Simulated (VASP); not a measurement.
# Ni (Fmmm) in VASP: notebook, part 2 of 2

VASP 6.6.1. The steps go on from the part before.

## (3) Single point, PBE, collinear spin, ferromagnetic start

Contents of INCAR:

```
SYSTEM = Ni
PREC = Accurate
ENCUT = 520
EDIFF = 1E-7
ISMEAR = 0
SIGMA = 0.15
LREAL = .FALSE.
LASPH = .TRUE.
NELM = 150
ALGO = Normal
ISIF = 2
LWAVE = .FALSE.
LCHARG = .FALSE.
ISPIN = 2
MAGMOM = 0.75
LORBIT = 11
LMAXMIX = 4
GGA = PE
NBANDS = 15
```

Contents of KPOINTS:

```
regular mesh
0
G
  22 22 22
  0 0 0
```

Contents of POSCAR:

```
Ni
1.0
    0.0000000000      1.7796276675      1.8469991607
    1.6505136309      0.0000000000      1.8469991607
    1.6505136309      1.7796276675      0.0000000000
Ni
1
Direct
    0.0000000000      0.0000000000      0.0000000000
```

Potentials or basis: VASP PAW PBE potentials, release 64 (Ni).

The run is started by

```sh
$ cat potpaw_PBE.64/Ni/POTCAR > POTCAR
$ mpirun -np 1 vasp_std > vasp.out
```

OUTCAR:

```text
SYSTEM = Ni
   PREC = Accurate
   ENCUT = 520
   EDIFF = 1E-7
   ISMEAR = 0
   LREAL = .FALSE.
   LASPH = .TRUE.
   NELM = 150
   ISIF = 2
   ISPIN = 2
   LORBIT = 11
   GGA = PE

 ion  position               nearest neighbor table
   1  0.000  0.000  0.000-

  LATTYP: Found a face centered orthorhombic cell.
 ALAT       =     3.3010272618
 B/A-ratio  =     1.0782265800
 C/A-ratio  =     1.1190450816

  Lattice vectors:

 A1 = (   0.0000000000,   1.7796276675,   1.8469991607)
 A2 = (   1.6505136309,   0.0000000000,   1.8469991607)
 A3 = (   1.6505136309,   1.7796276675,   0.0000000000)

Analysis of symmetry for initial positions (statically):
=====================================================================
 Subroutine PRICEL returns:
 Original cell was already a primitive cell.

 Routine SETGRP: Setting up the symmetry group for a
 face centered orthorhombic supercell.

 Subroutine GETGRP returns: Found  8 space group operations
 (whereof  8 operations were pure point group operations)
 out of a pool of  8 trial point group operations.

The static configuration has the point symmetry D_2h.

Analysis of symmetry for dynamics (positions and initial velocities):
=====================================================================
 Subroutine PRICEL returns:
 Original cell was already a primitive cell.

 Routine SETGRP: Setting up the symmetry group for a
 face centered orthorhombic supercell.

 Subroutine GETGRP returns: Found  8 space group operations
 (whereof  8 operations were pure point group operations)
 out of a pool of  8 trial point group operations.

The dynamic configuration has the point symmetry D_2h.

Analysis of structural, dynamic, and magnetic symmetry:
=====================================================================
 Subroutine PRICEL returns:
 Original cell was already a primitive cell.

 Routine SETGRP: Setting up the symmetry group for a
 face centered orthorhombic supercell.

 Subroutine GETGRP returns: Found  8 space group operations
 (whereof  8 operations were pure point group operations)
 out of a pool of  8 trial point group operations.

The overall configuration has the point symmetry D_2h.

 Subroutine INISYM returns: Found  8 space group operations
 (whereof  8 operations are pure point group operations),
 and found     1 'primitive' translations

----------------------------------------------------------------------------------------

                                     Primitive cell

  volume of cell :      10.8504

  direct lattice vectors                    reciprocal lattice vectors
     0.000000000  1.779627668  1.846999161    -0.302936002  0.280957646  0.270709381
     1.650513631  0.000000000  1.846999161     0.302936002 -0.280957646  0.270709381
     1.650513631  1.779627668  0.000000000     0.302936002  0.280957646 -0.270709381

  length of vectors
     2.564854876  2.477014563  2.427193828     0.493954440  0.493954440  0.493954440

  position of ions in fractional coordinates (direct lattice)
     0.000000000  0.000000000  0.000000000

  ion indices of the primitive-cell ions
   primitive index   ion index
                 1           1

----------------------------------------------------------------------------------------

 KPOINTS: regular mesh

Automatic generation of k-mesh.
[... 75 lines left out ...]
   TEBEG  =    0.0;   TEEND  =   0.0 temperature during run
   PSTRESS=    0.0 pullay stress
   NELECT =      10.0000    total number of electrons
   NUPDOWN=      -1.0000    fix difference up-down
   EMIN   =  10.00;   EMAX   =-10.00  energy-range for DOS
   EFERMI =   0.00;   METHOD = LEGACY
   ISMEAR =     0;   SIGMA  =   0.15  broadening in eV -4-tet -1-fermi 0-gaus
   EFERMI_NEDOS =   21; number of points for ismear=-14 and -15
   IALGO  =     38    algorithm
   IMIX   =      4    mixing-type and parameters
     AMIX     =   0.40;   BMIX     =  1.00
     AMIX_MAG =   1.60;   BMIX_MAG =  1.00
  volume/ion in A,a.u.               =      10.85        73.22
  Fermi-wavevector in a.u.,A,eV,Ry     =   1.593162  3.010639 34.533819  2.538164
  Thomas-Fermi vector in A             =   2.691435
   LORBIT       =     11    0 simple, 1 ext, 2 COOP (PROOUT), +10 PAW based schemes
   GGA     = PE    functional components
   LHFCALC =     F    Hartree Fock is set to
   AEXX    =    0.0000 exact exchange contribution
   IVDW    =     0    specifies the selected vdW correction
   LEPSILON=     F    determine dielectric tensor
   LRPA    =     F    only Hartree local field effects (RPA)
 spin polarized calculation
 Gauss-broadening in eV      SIGMA  =   0.15
  energy-cutoff  :      520.00
  volume of cell :       10.85
 maximum number of plane-waves:       303
   NGX =  9   NGY =  9   NGZ =  9

 number of electron      10.0000007 magnetization       0.6180187

 Free energy of the ion-electron system (eV)
  ---------------------------------------------------
  ext. energy  EPLUGINS =         0.00000000
  ---------------------------------------------------
  free energy    TOTEN  =        -5.45693547 eV

  energy without entropy =       -5.43676724  energy(sigma->0) =       -5.44685135

 E-fermi :   9.3966     XC(G=0): -13.2702

 val. band max:        9.3964000870   @ k =   0.0909  -0.4091   0.0455
 cond. band min:       9.3966024153   @ k =   0.1818  -0.4091   0.0455
 fundamental gap:      0.0002023283
 Fermi energy:         9.3965958647

 spin component 1

 k-point     1 :       0.0000    0.0000    0.0000
  band No.  band energies     occupation
      1       0.3861      1.00000
      2       6.7117      1.00000
      3       6.9665      1.00000
      4       7.3746      1.00000
      5       7.8125      1.00000
      6       8.4447      1.00000
      7      33.3627      0.00000
      8      36.5455      0.00000
      9      36.9432      0.00000
     10      37.8512      0.00000
     11      39.7716      0.00000
     12      40.2167      0.00000
     13      40.4338      0.00000
     14      42.5200      0.00000
[... 403 lines left out ...]
      4       8.3524      1.00000
      5       8.7207      1.00000
      6       9.6289      0.01425
      7      15.3689      0.00000
      8      29.7765      0.00000
      9      32.7309      0.00000
     10      36.0298      0.00000
     11      37.0500      0.00000
     12      38.5533      0.00000
     13      44.1078      0.00000
     14      53.0256      0.00000
     15      55.1195      0.00000

 [... further k-points ...]

 spin component 2

 k-point     1 :       0.0000    0.0000    0.0000
  band No.  band energies     occupation
      1       0.3554      1.00000
      2       7.4552      1.00000
      3       7.7170      1.00000
      4       8.0937      1.00000
      5       8.4113      1.00000
      6       9.0095      0.99987
      7      33.2085      0.00000
      8      36.4776      0.00000
      9      36.9149      0.00000
     10      37.8893      0.00000
     11      39.8189      0.00000
     12      40.3311      0.00000
     13      40.5740      0.00000
     14      42.4064      0.00000
[... 403 lines left out ...]
      4       8.6562      1.00000
      5       9.4384      0.34658
      6      10.0643      0.00000
      7      15.7653      0.00000
      8      29.7529      0.00000
      9      32.7647      0.00000
     10      36.0582      0.00000
     11      37.1126      0.00000
     12      38.5956      0.00000
     13      44.2051      0.00000
     14      53.1847      0.00000
     15      55.8098      0.00000

 [... further k-points ...]

------------------------ aborting loop because EDIFF is reached ----------------------------------------

  FORCE on cell =-STRESS in cart. coord.  units (eV):
  Direction    XX          YY          ZZ          XY          YZ          ZX
  --------------------------------------------------------------------------------------
  -------------------------------------------------------------------------------------
  Total        0.4588471      0.1242851     -0.3128087      0.0000000      0.0000000      0.0000000
  in kB       67.7537890     18.3520599    -46.1896248      0.0000000      0.0000000      0.0000000
  external PRESSURE =      13.3054080 kB  Pullay stress =       0.0000000 kB

 VOLUME and BASIS-vectors are now :
 -----------------------------------------------------------------------------
  energy-cutoff  :      520.00
  volume of cell :       10.85
      direct lattice vectors                 reciprocal lattice vectors
     0.000000000  1.779627668  1.846999161    -0.302936002  0.280957646  0.270709381
     1.650513631  0.000000000  1.846999161     0.302936002 -0.280957646  0.270709381
     1.650513631  1.779627668  0.000000000     0.302936002  0.280957646 -0.270709381

 POSITION                                       TOTAL-FORCE (eV/Angst)
 -----------------------------------------------------------------------------------
      0.00000      0.00000      0.00000        -0.000000     -0.000000     -0.000000
 -----------------------------------------------------------------------------------
    total drift:                                0.000000      0.000000      0.000000

  FREE ENERGIE OF THE ION-ELECTRON SYSTEM (eV)
  ---------------------------------------------------
  free  energy   TOTEN  =        -5.4569354692 eV

  energy  without entropy=       -5.4367672382  energy(sigma->0) =       -5.44685135

 total charge

# of ion       s       p       d       tot
------------------------------------------
    1        0.498   0.499   8.319   9.317

 magnetization (x)

# of ion       s       p       d       tot
------------------------------------------
    1       -0.006  -0.024   0.659   0.629
```

It took 8.6 min on 1 thread of Intel Xeon 8259CL, shared host; peak memory 0.45 GiB.

What came out:

- Free energy: -5.4569 eV
- Pressure: 1.3 GPa
- Net moment: 0.62 μB per cell
- Site moments: Ni +0.63 μB
- Valence electrons inside the program's atomic spheres: Ni 9.32

Caveat: the cell differs from its parent crystal (strain +e along x and -e along y -0.0367, strain +e along z and -e/2 along x and y +0.0500); the stress differs along the axes, from -5 to 7 GPa.
